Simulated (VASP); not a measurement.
Ir:

```
Ir
1.0
     2.72927    0.00000    0.00000
    -1.36463    2.36361    0.00000
     0.00000    0.00000    4.42174
Ir
2
Direct
  0.72769 0.37888 0.75072
  0.27231 0.62112 0.24928
```

| Item | Value |
| --- | --- |
| Program | VASP 6.6.1 |
| Task | relaxation of cell and atoms |
| Functional | r2SCAN |
| Potentials or basis | VASP PAW PBE potentials, release 64 (Ir) |
| Cutoff | 600 eV |
| k mesh | 12 × 12 × 8 |
| Occupations | gaussian, width 0.15 eV |
| Spin | no spin polarisation |

At the start: pressure 7.0 GPa; volume 14.26 Å³/atom.

**Question.** How do energy, volume and symmetry change on relaxing?

**Answer.** Over 17 steps the energy falls by 117.0 meV/atom and the volume is 14.36 Å³/atom (+0.7 %); space group P2_1/m (No. 11, to 0.1 Å) before, P6_3/mmc (No. 194, to 0.1 Å).

The path:
```tsv
step	energy change (eV)	largest force (eV/Å)	pressure (GPa)	volume (Å³)
1	0.0000	1.5109	7.04	28.52
2	0.0442	0.5007	-23.73	31.17
3	-0.0782	0.9621	-8.63	29.64
4	-0.1890	0.4388	1.38	28.66
5	-0.1905	0.3546	3.11	28.52
6	-0.2292	0.2103	-0.70	28.77
7	-0.2317	0.1317	-0.13	28.73
8	-0.2336	0.0643	0.52	28.67
9	-0.2337	0.0549	0.70	28.66
10	-0.2333	0.0342	-1.58	28.84
11	-0.2339	0.0434	-0.16	28.73
12	-0.2340	0.0238	0.00	28.72
13	-0.2340	0.0141	0.06	28.71
14	-0.2341	0.0062	-0.10	28.72
15	-0.2341	0.0061	-0.10	28.72
16	-0.2341	0.0042	0.22	28.70
17	-0.2341	0.0052	0.04	28.71
```

Final structure:
```yaml
crystal:
  lattice:
    - [2.73162, 0.00010, -0.00028]
    - [-1.36570, 2.36568, -0.00004]
    - [-0.00044, -0.00029, 4.44276]
  atoms:
    - { symbol: Ir, position: [0.66686, 0.33345, 0.74999] }
    - { symbol: Ir, position: [0.33314, 0.66655, 0.25001] }
```

Caveat: the PAW data sets were made with another functional, which shifts forces and pressure a little.

Time and hardware: the r2SCAN cell relaxation behind this (2 atoms in its input) took 60 min of wall time on 4 MPI ranks of AMD EPYC 9755. Launch command: `mpirun -np 4 vasp_std > vasp.out`. The host was shared with other jobs, which can slow a run.
